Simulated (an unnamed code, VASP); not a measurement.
HfMg3Cu: VASP beside the unnamed code

```
CELL_PARAMETERS angstrom
3.65171 0.00000 0.00000
0.00000 3.65171 0.00000
0.00000 0.00000 8.30439
ATOMIC_POSITIONS crystal
Mg 0.50000 0.50000 0.50000
Mg 0.00000 0.00000 0.29812
Mg 0.00000 0.00000 0.70188
Hf 0.50000 0.50000 0.00000
Cu 0.00000 0.00000 0.00000
```

Alike in both runs: task relaxation of cell and atoms; functional PBE; k mesh 10 × 10 × 6; occupations gaussian, width 0.1 eV; no spin polarisation.

```csv
,VASP,unnamed code
version,VASP 6.6.1,unnamed code
potentials or method,"VASP PAW PBE potentials, release 64 (Mg, Hf_pv, Cu)","scalar-relativistic, plane waves, PAW"
plane-wave cutoff (eV),600,420
valence electrons in the cell,27,75
```

```tsv
	VASP	unnamed code	unnamed code less VASP
gap on the k mesh at the Fermi level, each at its own relaxed structure (eV)	none	none	-
relaxed volume (Å³/atom)	22.18	22.27	+0.096
relaxed length of the cell vector where the two differ most in proportion (Å)	3.637	3.644	+0.0069
```

A gap of «none» marks a metal or a gap that the smearing closes. VASP's potentials hold 27 valence electrons a cell and the unnamed code's 75, so a difference there can come from the potentials and not from the codes.

Spin-orbit coupling is off throughout.

Run times:

|  | VASP | unnamed code |
| --- | --- | --- |
| wall time | not given | 118 s |
| run on | 1 core | 1 thread |
| processor | Intel Xeon Platinum 8488C (Sapphire Rapids) | Intel Xeon at 2.7 GHz |
| launch command | `mpirun -np 1 vasp_std > vasp.out` | `dft run input.yaml --threads 1 --pin off --max-ram 2560MiB --backend cpu --events-out ev --progress --plain --runs-dir out` |

Each run was timed once on a shared host, so it is rough. The unnamed code's time covers its whole relaxation, of 6 steps. The unnamed code was a development build. These times show the scale of the cost.
